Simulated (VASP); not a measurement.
# Si2W (I4/mmm) in VASP: notebook, part 2 of 2

VASP 6.6.1. The steps go on from the part before.

## (5) Single point, r2SCAN

This run uses another cell than the first one, of 13.42 Å³/atom.

File POSCAR:

```
Si2W
1.0
   -1.6057705977      1.6057705977      3.9020519423
    1.6057705977     -1.6057705977      3.9020519423
    1.6057705977      1.6057705977     -3.9020519423
Si W
2 1
Direct
    0.3348428241      0.3348428241      0.0000000000
    0.6651571759      0.6651571759      0.0000000000
    0.0000000000      0.0000000000      0.0000000000
```

File INCAR.step1:

```
SYSTEM = Si2W
ALGO = Normal
EDIFF = 1E-4
ENCUT = 520
GGA = PE
ISMEAR = 0
LASPH = .True.
LCHARG = .False.
LREAL = .False.
LWAVE = .True.
NBANDS = 18
NELM = 100
PREC = Accurate
SIGMA = 0.05
```

File INCAR.step2:

```
SYSTEM = Si2W
ALGO = Normal
EDIFF = 1E-6
ENCUT = 520
ISIF = 2
ISMEAR = 0
ISTART = 1
LASPH = .True.
LCHARG = .False.
LMIXTAU = .True.
LREAL = .False.
LWAVE = .False.
METAGGA = R2SCAN
NBANDS = 18
NELM = 100
PREC = Accurate
SIGMA = 0.05
```

File KPOINTS:

```
Automatic mesh
0
Gamma
  14 14 14
  0.5 0.5 0.5
```

Launch:

```
$ cat potpaw_PBE.64/Si/POTCAR potpaw_PBE.64/W_sv/POTCAR > POTCAR
$ cp INCAR.step1 INCAR
$ mpirun -np 1 vasp_std > vasp.out
$ cp INCAR.step2 INCAR
$ mpirun -np 1 vasp_std > vasp.out
```

Run time: 9.2 min. Hardware: 1 thread of Intel Xeon Platinum 8488C (Sapphire Rapids), shared host; peak memory 0.33 GiB.

Results (log left out):

| Item | Value |
| --- | --- |
| Free energy | -69.8160 eV |
| Pressure | 0.3 GPa |
| Largest force | 0.011 eV/Å |
| Band gap on the k mesh | zero (bands 11 and 12 overlap by 1.23 eV) |

Forces on the atoms (eV/Å):
```
Si   0.000  0.000 -0.011
Si   0.000  0.000  0.011
W    0.000  0.000  0.000
```

Stress tensor (GPa, compression positive):
```
0.33 0.00 0.00
0.00 0.33 0.00
0.00 0.00 0.11
```

Levels at points of the mesh, in eV from the Fermi level:
| k point | band 7 | band 8 | band 9 | band 10 | band 11 | band 12 | band 13 | band 14 | band 15 | band 16 |
| --- | --- | --- | --- | --- | --- | --- | --- | --- | --- | --- |
| (0.04, 0.04, 0.04) | -4.35 | -3.56 | -3.35 | -2.50 | -0.27 | 2.68 | 3.25 | 3.36 | 3.68 | 5.09 |

Caveat: the PAW data sets were made with another functional, which shifts forces and pressure a little; spin-orbit coupling is left out, which moves the levels of the heavy elements.

## (6) Relaxation of shape and atoms at fixed volume, r2SCAN (13.68 Å³/atom)

This run uses another cell than the first one, of 13.68 Å³/atom.

File POSCAR:

```
Si2W
1.0
   -1.6164051500      1.6164051500      3.9278940990
    1.6164051500     -1.6164051500      3.9278940990
    1.6164051500      1.6164051500     -3.9278940990
Si W
2 1
Direct
    0.3348428241      0.3348428241      0.0000000000
    0.6651571759      0.6651571759      0.0000000000
    0.0000000000      0.0000000000      0.0000000000
```

File INCAR.step1:

```
  PREC = Accurate
  ENCUT = 600
  ISMEAR = 0
  SIGMA = 0.05
  LREAL = False
  LASPH = True
  NELM = 60
  GGA = PE
  ALGO = Normal
  EDIFF = 1E-4
  LWAVE = True
  LCHARG = False
```

File INCAR.step2:

```
  PREC = Accurate
  ENCUT = 600
  EDIFF = 1E-6
  ISMEAR = 0
  SIGMA = 0.05
  LREAL = False
  LASPH = True
  NELM = 60
  ALGO = Normal
  ISIF = 4
  LWAVE = False
  LCHARG = False
  METAGGA = R2SCAN
  LMIXTAU = True
  IBRION = 2
  NSW = 60
  EDIFFG = -0.01
  ISTART = 1
```

File KPOINTS:

```
regular mesh
0
Gamma
  14 14 14
```

Potentials or basis: VASP PAW PBE potentials, release 64 (Si, W_sv).

Launch:

```
$ cat potpaw_PBE.64/Si/POTCAR potpaw_PBE.64/W_sv/POTCAR > POTCAR
$ cp INCAR.step1 INCAR
$ mpirun -np 1 vasp_std > vasp.out
$ cp INCAR.step2 INCAR
$ mpirun -np 1 vasp_std > vasp.out
```

OUTCAR:

```text
PREC = Accurate
   ENCUT = 600
   EDIFF = 1E-6
   ISMEAR = 0
   LREAL = False
   LASPH = True
   NELM = 60
   ISIF = 4
   METAGGA = R2SCAN
   IBRION = 2
   NSW = 60
   EDIFFG = -0.01
   ISTART = 1

 ion  position               nearest neighbor table
   1  0.335  0.335  0.000-   2 2.59   3 2.63   3 2.63   3 2.63   3 2.63   3 2.63   2 2.65   2 2.65
                             2 2.65   2 2.65
   2  0.665  0.665  0.000-   1 2.59   3 2.63   3 2.63   3 2.63   3 2.63   3 2.63   1 2.65   1 2.65
                             1 2.65   1 2.65
   3  0.000  0.000  0.000-   2 2.63   2 2.63   1 2.63   1 2.63   2 2.63   2 2.63   1 2.63   1 2.63
                             1 2.63   2 2.63

  LATTYP: Found a body centered tetragonal cell.
 ALAT       =     3.2328103000
 C/A-ratio  =     2.4300183027

  Lattice vectors:

 A1 = (  -1.6164051500,   1.6164051500,   3.9278940990)
 A2 = (   1.6164051500,  -1.6164051500,   3.9278940990)
 A3 = (   1.6164051500,   1.6164051500,  -3.9278940990)

Analysis of symmetry for initial positions (statically):
=====================================================================
 Subroutine PRICEL returns:
 Original cell was already a primitive cell.

 Routine SETGRP: Setting up the symmetry group for a
 body centered tetragonal supercell.

 Subroutine GETGRP returns: Found 16 space group operations
 (whereof 16 operations were pure point group operations)
[... 281 lines left out ...]
  ---------------------------------------------------
  ext. energy  EPLUGINS =         0.00000000
  ---------------------------------------------------
  free energy    TOTEN  =       -69.80638762 eV

  energy without entropy =      -69.80625549  energy(sigma->0) =      -69.80632156

 E-fermi :  11.7224     XC(G=0): -13.4221

 val. band max:       11.6172560256   @ k =  -0.3571  -0.4286   0.3571
 cond. band min:      11.7406749352   @ k =  -0.4286  -0.4286   0.2857
 fundamental gap:      0.1234189096
 Fermi energy:        11.7223702115

 k-point     1 :       0.0000    0.0000    0.0000
  band No.  band energies     occupation
      1     -64.0851      2.00000
      2     -27.6936      2.00000
      3     -27.6813      2.00000
      4     -27.6813      2.00000
      5      -3.0122      2.00000
      6       4.5730      2.00000
      7       7.8763      2.00000
      8       8.3928      2.00000
      9       8.6973      2.00000
     10       8.6973      2.00000
     11      12.2551      0.00000
     12      14.5983      0.00000
     13      14.7939      0.00000
     14      14.7939      0.00000
[... 401 lines left out ...]
      2     -27.8112      2.00000
      3     -27.7093      2.00000
      4     -27.6813      2.00000
      5      -0.9013      2.00000
      6       3.6140      2.00000
      7       5.8874      2.00000
      8       7.6806      2.00000
      9       8.6242      2.00000
     10       9.1392      2.00000
     11       9.6891      2.00000
     12      13.8299      0.00000
     13      14.3432      0.00000
     14      15.6521      0.00000
     15      16.6282      0.00000

 [... further k-points ...]

------------------------ aborting loop because EDIFF is reached ----------------------------------------

  FORCE on cell =-STRESS in cart. coord.  units (eV):
  Direction    XX          YY          ZZ          XY          YZ          ZX
  --------------------------------------------------------------------------------------
  -------------------------------------------------------------------------------------
  Total       -1.0655365     -1.0655365     -1.0679236      0.0000000      0.0000000      0.0000000
  in kB      -41.5871071    -41.5871071    -41.6802720      0.0000000      0.0000000      0.0000000
  external PRESSURE =     -41.6181621 kB  Pullay stress =       0.0000000 kB
[... 18 lines left out ...]
  FREE ENERGIE OF THE ION-ELECTRON SYSTEM (eV)
  ---------------------------------------------------
  free  energy   TOTEN  =       -69.8063876171 eV

  energy  without entropy=      -69.8062554949  energy(sigma->0) =      -69.80632156

 reached required accuracy - stopping structural energy minimisation
```

OSZICAR.step1:

```text
N       E                     dE             d eps       ncg     rms          rms(c)
DAV:   1     0.136098674155E+03    0.13610E+03   -0.12131E+04  7320   0.164E+03
DAV:   2    -0.208411047555E+02   -0.15694E+03   -0.15482E+03  8293   0.382E+02
DAV:   3    -0.256590674063E+02   -0.48180E+01   -0.46463E+01  9840   0.544E+01
DAV:   4    -0.256946210807E+02   -0.35554E-01   -0.35507E-01  8356   0.562E+00
DAV:   5    -0.256950729803E+02   -0.45190E-03   -0.45185E-03  9980   0.638E-01    0.247E+01
DAV:   6    -0.249185046525E+02    0.77657E+00   -0.47936E+00  8825   0.161E+01    0.831E+00
DAV:   7    -0.248379814769E+02    0.80523E-01   -0.31449E-01  8237   0.334E+00    0.448E+00
DAV:   8    -0.248154832229E+02    0.22498E-01   -0.47855E-02  9532   0.196E+00    0.303E-01
DAV:   9    -0.248151037639E+02    0.37946E-03   -0.13774E-03  8846   0.304E-01    0.179E-01
DAV:  10    -0.248150339060E+02    0.69858E-04   -0.33531E-04  8230   0.185E-01
   1 F= -.24815034E+02 E0= -.24814921E+02  d E =-.225177E-03
```

It took 51 min on 1 thread of Oxide Virtual Turin-like, shared host; peak memory 0.34 GiB.

Results:

```
Free energy               : -69.8064 eV
Energy gained by relaxing : 0.1 meV/atom
Ionic steps               : 4
Pressure after relaxing   : -4.2 GPa
Band gap on the k mesh    : zero (bands 11 and 12 overlap by 1.23 eV)
```

The path:
```tsv
step	energy change (eV)	largest force (eV/Å)	pressure (GPa)	volume (Å³)
1	0.0000	0.0529	-4.27	41.05
2	-0.0002	0.0060	-4.12	41.05
3	-0.0003	0.0171	-4.18	41.05
4	-0.0003	0.0015	-4.16	41.05
```

Final structure:
```
CELL_PARAMETERS angstrom
-1.61753 1.61753 3.92245
1.61753 -1.61753 3.92245
1.61753 1.61753 -3.92245
ATOMIC_POSITIONS crystal
Si 0.33516 0.33516 0.00000
Si 0.66484 0.66484 0.00000
W 0.00000 0.00000 0.00000
```

Caveat: the PAW data sets were made with another functional, which shifts forces and pressure a little; spin-orbit coupling is left out, which moves the levels of the heavy elements.

## (7) Summary

| task | cell | k mesh | cutoff (eV) | gap on the mesh (eV) | pressure (GPa) | largest force (eV/Å) |
| --- | --- | --- | --- | --- | --- | --- |
| single point | a = 4.460 Å, angles 138.4, 138.4, 60.2°, 3 atoms, atomic positions A | 14 × 14 × 14 | 520 | none | 10.7 | 0.01 |
| single point | a = 4.488 Å, angles 138.4, 138.4, 60.3°, 3 atoms, atomic positions B | 14 × 14 × 14 | 520 | none | 5.2 | 0.02 |
| single point | a = 4.515 Å, angles 138.3, 138.3, 60.4°, 3 atoms, atomic positions C | 14 × 14 × 14 | 520 | none | 0.3 | 0.01 |
| single point | a = 4.515 Å, angles 138.3, 138.3, 60.4°, 3 atoms, atomic positions C | 14 × 14 × 14, shifted | 520 | none | 0.3 | 0.01 |
| relaxation of shape and atoms at fixed volume | relaxed from a = 4.545 Å, angles 138.3, 138.3, 60.4°, 3 atoms, atomic positions C | 14 × 14 × 14 | 600 | none | -4.2 | - |

Alike in all rows: level r2SCAN; potentials or basis VASP PAW PBE potentials, release 64 (Si, W_sv); no spin polarisation; smearing gaussian 0.05 eV.

Caveats: the PAW data sets were made with another functional, which shifts forces and pressure a little; spin-orbit coupling is left out, which moves the levels of the heavy elements; the cell stands under pressure (at least some runs).

Total energies depend on the potentials used, so only differences within one code and one set of settings carry meaning.

The gap in the log of VASP goes by the Fermi energy; the results here count the filled bands.